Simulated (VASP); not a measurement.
A run of VASP 6.6.1:

The input INCAR:

```
PREC     = Accurate       # precision mode
ENCUT    = 520            # plane-wave cutoff, eV
EDIFF    = 1E-6           # SCF threshold, eV
ISMEAR   = 0              # smearing method
SIGMA    = 0.05           # smearing width, eV
LREAL    = Auto         
LASPH    = T              # aspherical terms in the spheres
NELM     = 80             # most SCF steps
ALGO     = Normal         # electronic algorithm
ISIF     = 2              # what is computed and relaxed
LWAVE    = F              # write WAVECAR
LCHARG   = F              # write CHGCAR
NBANDS   = 56             # bands
```

File KPOINTS:

```
regular mesh
0
Gamma
  2 2 1
```

Contents of POSCAR:

```
H2C18O
1.0
    7.3980000000      0.0000000000      0.0000000000
   -3.6990000000      6.4068560000      0.0000000000
    0.0000000000      0.0000000000     13.0000000000
C O H
18 1 2
Direct
   -0.0068990002     -0.0001529611      0.0543909231
    0.2147724480      0.1107479238      0.0546050769
   -0.0084125243      0.3338781143      0.0545177692
    0.2165081363      0.4463744776      0.0545340769
   -0.0061133573      0.6688581732      0.0541464615
    0.2141776914      0.7788728200      0.0541502308
    0.3250727862      0.0004115903      0.0543411538
    0.5500221757      0.1130613830      0.0544726923
    0.3273663799      0.3357846657      0.0546244615
    0.5476387984      0.4457926009      0.0545183077
    0.3267329446      0.6666727019      0.0544072308
    0.5480945067      0.7773071535      0.0544520000
    0.6605650464      0.0021857835      0.0544704615
    0.8808845354      0.1124595277      0.0544950000
    0.6600895668      0.3333332293      0.0544866154
    0.8814898251      0.4440539947      0.0544196923
    0.6582920597      0.6672161822      0.0544032308
    0.8831068470      0.7795364840      0.0541930000
    1.1500330219      0.8917186526      0.2834121538
    1.1972543378      0.9813429551      0.2227813077
    1.1036526886      0.9610926170      0.3311018462
```

Potentials or basis: VASP PAW LDA potentials, release 64 (C, O, H).

Run with:

```sh
$ cat potpaw_LDA.64/C/POTCAR potpaw_LDA.64/O/POTCAR potpaw_LDA.64/H/POTCAR > POTCAR
$ mpirun -np 1 vasp_std > vasp.out
```

Hardware: 1 thread of Oxide Virtual Turin-like Processor (shared host).

Task: Estimate the wall time of this run.

Result: It took 7.3 min on 1 thread of Oxide Virtual Turin-like Processor, on a shared host, peak memory 0.48 GiB. Counts: scf iterations 22, k points 4.
